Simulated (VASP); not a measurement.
# Cr (P6_3/mmc) in VASP: notebook

Cr is run at these levels: LDA; tasks: single point.

Program: VASP 6.6.1. These are calculated values, not measurements. Logs are shortened: lines on timing, memory, paths and dates and some standing lists are left out, and cuts for length are marked.

### Step 1. The cell of the first run

It takes space group P6_3/mmc (No. 194, hexagonal). Conventional cell: a = 2.714 Å, b = 2.714 Å, c = 4.410 Å, α = 90.00°, β = 90.00°, γ = 120.00°. Within 3.6 Å of Cr (site symmetry -6m2) lie 12 Cr at 2.71 Å.

This isn't the form of Cr at room conditions, which is bcc.

### Step 2. Single point, LDA, collinear spin, antiferromagnetic start

INCAR

```
PREC = Accurate ; ENCUT = 520
EDIFF = 1E-7 ; ISMEAR = -1
SIGMA = 0.03 ; LREAL = F
LASPH = T ; NELM = 150
ALGO = Normal ; ISIF = 2
LWAVE = F ; LCHARG = F
ISPIN = 2 ; MAGMOM = 3 -3 3 -3
LORBIT = 11 ; LMAXMIX = 4
GGA = CA ; NBANDS = 36
```

KPOINTS

```
Automatic mesh
0
Gamma
  6 10 6
```

POSCAR

```
Cr
1.0
    0.0000000000      0.0000000000      4.4100000000
    2.7140000000      0.0000000000      0.0000000000
    0.0000000000      4.7007858918      0.0000000000
Cr
4
Direct
    0.2500000000      1.0000000000      0.3333333334
    0.2500000000      0.5000000000      0.8333333334
    0.7500000000      0.5000000000      0.1666666666
    0.7500000000      0.0000000000      0.6666666666
```

Potentials or basis: VASP PAW LDA potentials, release 64 (Cr_pv).

Started as:

```console
cat potpaw_LDA.64/Cr_pv/POTCAR > POTCAR
mpirun -np 1 vasp_std > vasp.out
```

OUTCAR:

```text
PREC = Accurate
   ENCUT = 520
   EDIFF = 1E-7
   ISMEAR = -1
   LREAL = F
   LASPH = T
   NELM = 150
   ISIF = 2
   ISPIN = 2
   LORBIT = 11
   GGA = CA

 ion  position               nearest neighbor table
   1  0.250  0.000  0.333-   4 2.71   4 2.71   3 2.71   3 2.71   3 2.71   3 2.71   2 2.71   2 2.71
                             2 2.71   2 2.71
   2  0.250  0.500  0.833-   3 2.71   3 2.71   4 2.71   4 2.71   4 2.71   4 2.71   1 2.71   1 2.71
                             1 2.71   1 2.71
   3  0.750  0.500  0.167-   2 2.71   2 2.71   1 2.71   1 2.71   1 2.71   1 2.71   4 2.71   4 2.71
                             4 2.71   4 2.71
   4  0.750  0.000  0.667-   1 2.71   1 2.71   2 2.71   2 2.71   2 2.71   2 2.71   3 2.71   3 2.71
                             3 2.71   3 2.71

  LATTYP: Found a simple orthorhombic cell.
 ALAT       =     2.7140000000
 B/A-ratio  =     1.6249078850
 C/A-ratio  =     1.7320508076

  Lattice vectors:

 A1 = (  -2.7140000000,   0.0000000000,   0.0000000000)
 A2 = (   0.0000000000,   0.0000000000,   4.4100000000)
 A3 = (   0.0000000000,   4.7007858918,   0.0000000000)

Analysis of symmetry for initial positions (statically):
=====================================================================
 Subroutine PRICEL returns following result:

  LATTYP: Found a hexagonal cell.
 ALAT       =     2.7140000000
 C/A-ratio  =     1.6249078850
[... 12 lines left out ...]
 Subroutine GETGRP returns: Found  8 space group operations
 (whereof  4 operations were pure point group operations)
 out of a pool of  8 trial point group operations.

The static configuration has the point symmetry C_2h.
 The point group associated with its full space group is D_2h.

Analysis of symmetry for dynamics (positions and initial velocities):
=====================================================================
 Subroutine PRICEL returns following result:

  LATTYP: Found a hexagonal cell.
 ALAT       =     2.7140000000
 C/A-ratio  =     1.6249078850
[... 12 lines left out ...]
 Subroutine GETGRP returns: Found  8 space group operations
 (whereof  4 operations were pure point group operations)
 out of a pool of  8 trial point group operations.

The dynamic configuration has the point symmetry C_2h.
 The point group associated with its full space group is D_2h.

Analysis of structural, dynamic, and magnetic symmetry:
=====================================================================
 Subroutine PRICEL returns following result:

  LATTYP: Found a hexagonal cell.
 ALAT       =     2.7140000000
 C/A-ratio  =     1.6249078850
[... 12 lines left out ...]
 Subroutine GETGRP returns: Found  8 space group operations
 (whereof  4 operations were pure point group operations)
 out of a pool of  8 trial point group operations.

The overall configuration has the point symmetry C_2h.
 The point group associated with its full space group is D_2h.

 Subroutine INISYM returns: Found  8 space group operations
 (whereof  4 operations are pure point group operations),
 and found     2 'primitive' translations

----------------------------------------------------------------------------------------

                                     Primitive cell

  volume of cell :      28.1312

  direct lattice vectors                    reciprocal lattice vectors
    -2.714000000  0.000000000  0.000000000    -0.368459838 -0.212730387  0.000000000
     1.357000000 -2.350392946  0.000000000    -0.000000000 -0.425460773  0.000000000
     0.000000000  0.000000000  4.410000000     0.000000000  0.000000000  0.226757370

  length of vectors
     2.714000000  2.714000000  4.410000000     0.425460773  0.425460773  0.226757370

  position of ions in fractional coordinates (direct lattice)
     0.666666667  0.333333333  0.250000000
     0.333333333  0.666666667  0.750000000

  ion indices of the primitive-cell ions
   primitive index   ion index
                 1           1
                 2           4

----------------------------------------------------------------------------------------

 KPOINTS: Automatic mesh

Automatic generation of k-mesh.
 Grid dimensions read from file:
 generate k-points for:    6   10    6

 Generating k-lattice:

  Cartesian coordinates                     Fractional coordinates (reciprocal lattice)
     0.000000000  0.000000000  0.037792895     0.166666667  0.000000000  0.000000000
     0.036845984  0.000000000  0.000000000     0.000000000  0.100000000  0.000000000
     0.000000000  0.035455064  0.000000000     0.000000000  0.000000000  0.166666667

  Length of vectors
     0.037792895  0.036845984  0.035455064

  Shift w.r.t. Gamma in fractional coordinates (k-lattice)
     0.000000000  0.000000000  0.000000000

 Subroutine IBZKPT returns following result:
 ===========================================

 Found     96 irreducible k-points:

 Following reciprocal coordinates:
            Coordinates               Weight
  0.000000  0.000000  0.000000      1.000000
  0.166667  0.000000  0.000000      2.000000
  0.333333  0.000000  0.000000      2.000000
  0.500000  0.000000  0.000000      1.000000
  0.000000  0.100000  0.000000      2.000000
  0.166667  0.100000  0.000000      4.000000
[... 16 lines left out ...]
  0.333333  0.500000  0.000000      2.000000
  0.500000  0.500000  0.000000      1.000000
 [... further k-points ...]
   k-points           NKPTS =     96   k-points in BZ     NKDIM =     96   number of bands    NBANDS=     36
   number of dos      NEDOS =    301   number of ions     NIONS =      4
   total plane-waves  NPLWV =  25920
   dimension x,y,z NGX =    36 NGY =   20 NGZ =   36
   dimension x,y,z NGXF=    72 NGYF=   40 NGZF=   72
   ions per type =               4
   NGX,Y,Z   is equivalent  to a cutoff of  13.57, 12.25, 12.73 a.u.
   NGXF,Y,Z  is equivalent  to a cutoff of  27.14, 24.50, 25.46 a.u.
 SYSTEM =  unknown system
   PREC   = accura    normal or accurate (medium, high low for compatibility)
   ISTART =      0    job   : 0-new  1-cont  2-samecut
   ICHARG =      2    charge: 1-file 2-atom 10-const
   ISPIN  =      2    spin polarized calculation?
   LNONCOLLINEAR =      F non collinear calculations
   LSORBIT =      F    spin-orbit coupling
   LASPH  =      T    aspherical Exc in radial PAW
   ENCUT  =  520.0 eV  38.22 Ry    6.18 a.u.   8.20  5.05  8.74*2*pi/ulx,y,z
   NELM   =    150;   NELMIN=  2; NELMDL= -5     # of ELM steps
   EDIFF  = 0.1E-06   stopping-criterion for ELM
   LREAL  =      F    real-space projection
   EDIFFG = 0.1E-05   stopping-criterion for IOM
   NSW    =      0    number of steps for IOM
   IBRION =     -1    ionic relax: 0-MD 1-quasi-New 2-CG
   NFREE  =      0    steps in history (QN), initial steepest desc. (CG)
   ISIF   =      2    stress and relaxation
   ISYM   =      2    0-nonsym 1-usesym 2-fastsym
   POTIM  = 0.5000    time-step for ionic-motion
   TEBEG  =    0.0;   TEEND  =   0.0 temperature during run
   PSTRESS=    0.0 pullay stress
   NELECT =      48.0000    total number of electrons
   NUPDOWN=      -1.0000    fix difference up-down
   EMIN   =  10.00;   EMAX   =-10.00  energy-range for DOS
   EFERMI =   0.00;   METHOD = LEGACY
   ISMEAR =    -1;   SIGMA  =   0.03  broadening in eV -4-tet -1-fermi 0-gaus
   EFERMI_NEDOS =   21; number of points for ismear=-14 and -15
   IALGO  =     38    algorithm
   IMIX   =      4    mixing-type and parameters
     AMIX     =   0.40;   BMIX     =  1.00
     AMIX_MAG =   1.60;   BMIX_MAG =  1.00
  volume/ion in A,a.u.               =      14.07        94.92
  Fermi-wavevector in a.u.,A,eV,Ry     =   1.552681  2.934142 32.801180  2.410819
  Thomas-Fermi vector in A             =   2.657021
   LORBIT       =     11    0 simple, 1 ext, 2 COOP (PROOUT), +10 PAW based schemes
   GGA     = CA    functional components
   LHFCALC =     F    Hartree Fock is set to
   AEXX    =    0.0000 exact exchange contribution
   IVDW    =     0    specifies the selected vdW correction
   LEPSILON=     F    determine dielectric tensor
   LRPA    =     F    only Hartree local field effects (RPA)
 spin polarized calculation
  energy-cutoff  :      520.00
  volume of cell :       56.26
 maximum number of plane-waves:      1540
 NGX is ok and might be reduce to    36

 number of electron      48.0000012 magnetization      -0.0000000

 number of electron      48.0000012 magnetization       0.0000000

 Free energy of the ion-electron system (eV)
  ---------------------------------------------------
  ext. energy  EPLUGINS =         0.00000000
  ---------------------------------------------------
  free energy    TOTEN  =       -38.90913453 eV

  energy without entropy =      -38.87770355  energy(sigma->0) =      -38.89341904

 E-fermi :   8.0454     XC(G=0): -12.8666

 val. band max:        8.0451625560   @ k =   0.0000   0.3000   0.3333
 cond. band min:       8.0475781906   @ k =   0.3333   0.1000   0.1667
 fundamental gap:      0.0024156346
 Fermi energy:         8.0454207563

 spin component 1

 k-point     1 :       0.0000    0.0000    0.0000
  band No.  band energies     occupation
      1     -34.7389      1.00000
      2     -34.6802      1.00000
      3     -34.6178      1.00000
      4     -34.4730      1.00000
      5     -34.3821      1.00000
      6     -34.3750      1.00000
[... 925 lines left out ...]
     35      12.1337      0.00000
     36      12.1337      0.00000

 [... further k-points ...]

 spin component 2

 k-point     1 :       0.0000    0.0000    0.0000
  band No.  band energies     occupation
      1     -34.7389      1.00000
      2     -34.6802      1.00000
      3     -34.6178      1.00000
      4     -34.4730      1.00000
      5     -34.3821      1.00000
      6     -34.3750      1.00000
[... 925 lines left out ...]
     35      12.1337      0.00000
     36      12.1337      0.00000

 [... further k-points ...]

------------------------ aborting loop because EDIFF is reached ----------------------------------------

  FORCE on cell =-STRESS in cart. coord.  units (eV):
  Direction    XX          YY          ZZ          XY          YZ          ZX
  --------------------------------------------------------------------------------------
  -------------------------------------------------------------------------------------
  Total      -14.4351308    -14.7363228    -11.6893713      0.0000000      0.0000000      0.0000000
  in kB     -411.0667994   -419.6437956   -332.8762674      0.0000000      0.0000000      0.0000000
  external PRESSURE =    -387.8622875 kB  Pullay stress =       0.0000000 kB

 VOLUME and BASIS-vectors are now :
 -----------------------------------------------------------------------------
  energy-cutoff  :      520.00
  volume of cell :       56.26
      direct lattice vectors                 reciprocal lattice vectors
     0.000000000  0.000000000  4.410000000     0.000000000  0.000000000  0.226757370
     2.714000000  0.000000000  0.000000000     0.368459838  0.000000000  0.000000000
     0.000000000  4.700785892  0.000000000     0.000000000  0.212730387  0.000000000

 POSITION                                       TOTAL-FORCE (eV/Angst)
 -----------------------------------------------------------------------------------
      0.00000      1.56693      1.10250         0.000000     -0.008848      0.000000
      1.35700      3.91732      1.10250        -0.000000     -0.008848      0.000000
      1.35700      0.78346      3.30750         0.000000      0.008848     -0.000000
      0.00000      3.13386      3.30750        -0.000000      0.008848     -0.000000
 -----------------------------------------------------------------------------------
    total drift:                               -0.000000      0.000000      0.000000

  FREE ENERGIE OF THE ION-ELECTRON SYSTEM (eV)
  ---------------------------------------------------
  free  energy   TOTEN  =       -38.9091345257 eV

  energy  without entropy=      -38.8777035503  energy(sigma->0) =      -38.89341904

 total charge

# of ion       s       p       d       tot
------------------------------------------
    1        0.377   6.272   4.079  10.729
    2        0.377   6.272   4.079  10.729
    3        0.377   6.272   4.079  10.729
    4        0.377   6.272   4.079  10.729
--------------------------------------------------
tot          1.510  25.088  16.318  42.916

 magnetization (x)

# of ion       s       p       d       tot
------------------------------------------
    1        0.004   0.004   0.335   0.343
    2       -0.004  -0.004  -0.335  -0.343
    3        0.004   0.004   0.335   0.343
    4       -0.004  -0.004  -0.335  -0.343
--------------------------------------------------
tot          0.000   0.000  -0.000  -0.000
```

Wall time 5.4 min (1 thread of Intel Xeon Platinum 8488C (Sapphire Rapids), shared host); peak memory 0.34 GiB.

What came out:

```
Free energy                                           : -38.9091 eV
Pressure                                              : -38.8 GPa
Largest force                                         : 0.009 eV/Å
Band gap on the k mesh                                : zero (filled and empty bands overlap)
Net moment                                            : 0.00 μB per cell
Site moments                                          : Cr +0.34, -0.34 (each value once) μB
Valence electrons inside the program's atomic spheres : Cr 10.73
```

Forces on the atoms (eV/Å):
```
Cr   0.000 -0.009  0.000
Cr   0.000 -0.009  0.000
Cr   0.000  0.009  0.000
Cr   0.000  0.009  0.000
```

Levels at points of the mesh, in eV from the Fermi level:
Spin up:
```tsv
k point	band 20	band 21	band 22	band 23	band 24	band 25	band 26	band 27	band 28	band 29
(0.00, 0.00, 0.00)	-0.38	-0.35	-0.32	-0.30	0.03	0.06	0.15	0.54	0.54	0.66
(0.50, 0.00, 0.00)	-0.83	-0.38	-0.38	-0.36	-0.36	0.61	0.61	1.01	1.01	1.43
(0.00, 0.50, 0.00)	-1.84	-0.75	-0.75	-0.28	-0.28	0.03	0.03	1.16	1.16	1.85
(0.50, 0.50, 0.00)	-1.25	-0.90	-0.90	-0.86	-0.86	0.37	0.37	0.45	0.45	1.89
(0.00, 0.00, 0.50)	-1.18	-0.49	-0.28	-0.17	-0.07	0.11	0.21	0.60	0.68	0.75
(0.50, 0.00, 0.50)	-1.35	-0.55	-0.55	-0.46	-0.46	0.23	0.23	0.46	0.46	1.31
(0.00, 0.50, 0.50)	-0.89	-0.45	-0.45	-0.36	-0.36	0.08	0.08	1.92	1.92	2.06
(0.50, 0.50, 0.50)	-1.68	0.55	0.55	0.69	0.69	0.96	0.96	1.05	1.05	1.98
```
Spin down:
```
           k point  band 20  band 21  band 22  band 23  band 24  band 25  band 26  band 27  band 28  band 29
(0.00, 0.00, 0.00)    -0.38    -0.35    -0.32    -0.30     0.03     0.06     0.15     0.54     0.54     0.66
(0.50, 0.00, 0.00)    -0.83    -0.38    -0.38    -0.36    -0.36     0.61     0.61     1.01     1.01     1.43
(0.00, 0.50, 0.00)    -1.84    -0.75    -0.75    -0.28    -0.28     0.03     0.03     1.16     1.16     1.85
(0.50, 0.50, 0.00)    -1.25    -0.90    -0.90    -0.86    -0.86     0.37     0.37     0.45     0.45     1.89
(0.00, 0.00, 0.50)    -1.18    -0.49    -0.28    -0.17    -0.07     0.11     0.21     0.60     0.68     0.75
(0.50, 0.00, 0.50)    -1.35    -0.55    -0.55    -0.46    -0.46     0.23     0.23     0.46     0.46     1.31
(0.00, 0.50, 0.50)    -0.89    -0.45    -0.45    -0.36    -0.36     0.08     0.08     1.92     1.92     2.06
(0.50, 0.50, 0.50)    -1.68     0.55     0.55     0.69     0.69     0.96     0.96     1.05     1.05     1.98
```

Caveat: the stress differs along the axes, from -42 to -33 GPa; the antiferromagnetic order is the one typed at the start, and another may lie lower.

(Continued in part 2 of 2.)
